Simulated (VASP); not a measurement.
Set up this calculation in VASP 6.6.1, as the native input.

| Property | Result |
| --- | --- |
| Task | single point |
| Functional | PBE |
| Dispersion | D3(BJ) |
| Potentials or basis | VASP PAW PBE potentials, release 64 (Sn_d, O) |
| Cutoff | 600 eV |
| k mesh | 10 × 10 × 10 |
| Occupations | fermi-dirac, width 0.02 eV |
| Spin | no spin polarisation |
| Dipole correction | no |
| Further INCAR settings | ALGO = Normal; EDIFF = 1e-06; NBANDS = 17 |

The structure of SnO lies in POSCAR:

```
SnO
1.0
    3.1033277189      0.0000000000      0.0000000000
    0.0000000000      3.1033277189      0.0000000000
    0.0000000000      0.0000000000      3.1033277189
Sn O
1 1
Direct
    0.0000000000      0.0000000000      0.0000000000
    0.5000000000      0.5000000000      0.5000000000
```

These files were run (other wordings do the same):

INCAR

```
PREC = Accurate
ENCUT = 600
EDIFF = 1E-6
ISMEAR = -1
SIGMA = 0.02
LREAL = False
LASPH = True
NELM = 120
ALGO = Normal
ISIF = 2
LWAVE = False
LCHARG = False
GGA = PE
IVDW = 12
NBANDS = 17
GGA_COMPAT = False
```

KPOINTS

```
regular mesh
0
Gamma
  10 10 10
```

Potentials or basis: VASP PAW PBE potentials, release 64 (Sn_d, O).

Launch:

```bash
$ cat potpaw_PBE.64/Sn_d/POTCAR potpaw_PBE.64/O/POTCAR > POTCAR
$ mpirun -np 1 vasp_std > vasp.out
```

It gave:

```
Pressure                   : -0.1 GPa
Band gap on the k mesh     : zero (band 10 reaches 8.46 eV, above the bottom of band 11 at 8.38 eV)
Dispersion energy per atom : -0.278 eV
```

Caveat: spin-orbit coupling is left out, which moves the levels of the heavy elements; pairwise dispersion overbinds metals, which lowers pressure and volume.

Wall time 32 s on 1 thread of AMD EPYC 9R45 (Zen 5), with other jobs on the host, peak memory 0.15 GiB.
